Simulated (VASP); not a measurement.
HPt3: relaxation of the atoms with PBE

The system is HPt3, a slab with vacuum.

```xyz
4
Lattice="2.8072 0.0000 0.0000 0.0000 2.8072 0.0000 0.0000 0.0000 19.3514" Properties=species:S:1:pos:R:3 pbc="T T T"
Pt    1.4036    1.4036    4.0000
Pt    0.0000    0.0000    5.9264
Pt    1.4036    1.4036    7.8514
H     1.4036    1.4036    9.5314
```

| Item | Value |
| --- | --- |
| Program | VASP 6.6.1 |
| Task | relaxation of the atoms |
| Functional | PBE |
| Potentials or basis | VASP PAW PBE potentials, release 64 (Pt, H) |
| Cutoff | 520 eV |
| k mesh | 9 × 9 × 1 |
| Occupations | gaussian, width 0.1 eV |
| Spin | no spin polarisation |
| Dipole correction | yes |
| Atoms held fixed (from 0) | [0, 1, 2] |
| Further INCAR settings | ALGO = Normal; EDIFF = 1e-06; IBRION = 2; EDIFFG = -0.025; NSW = 36 |
| Atoms held along some axes (from 0) | atom 3 along a and b |

```
Energy gained by relaxing : 24.1 meV/atom
Ionic steps               : 3
Band gap on the k mesh    : zero (an odd number of electrons rules out a gap without spin polarisation)
```

Step by step:
| step | energy change (eV) | largest force on free atoms (eV/Å) | pressure (GPa) |
| --- | --- | --- | --- |
| 1 | 0.0000 | 1.5436 | -2.44 |
| 2 | -0.0834 | 0.6367 | -1.80 |
| 3 | -0.0963 | 0.0172 | -1.38 |

Final structure:
```yaml
crystal:
  lattice:
    - [2.80716, 0.00000, 0.00000]
    - [0.00000, 2.80716, 0.00000]
    - [0.00000, 0.00000, 19.35139]
  atoms:
    - { symbol: Pt, position: [0.50000, 0.50000, 0.20670] }
    - { symbol: Pt, position: [0.00000, 0.00000, 0.30625] }
    - { symbol: Pt, position: [0.50000, 0.50000, 0.40573] }
    - { symbol: H, position: [0.50000, 0.50000, 0.48662] }
```

Levels at points of the mesh, in eV from the Fermi level:
```
           k point  band 14  band 15  band 16  band 17  band 18  band 19
(0.00, 0.00, 0.00)    -1.21    -0.46     0.05     0.05     0.07     1.39
```

Run time: 2.3 min on 1 thread of Intel(R) Xeon(R) Platinum 8259CL CPU @ 2.50GHz (Skylake/Cascade Lake), on a shared host, peak memory 0.29 GiB.

Caveat: spin-orbit coupling is left out, which moves the levels of the heavy elements.
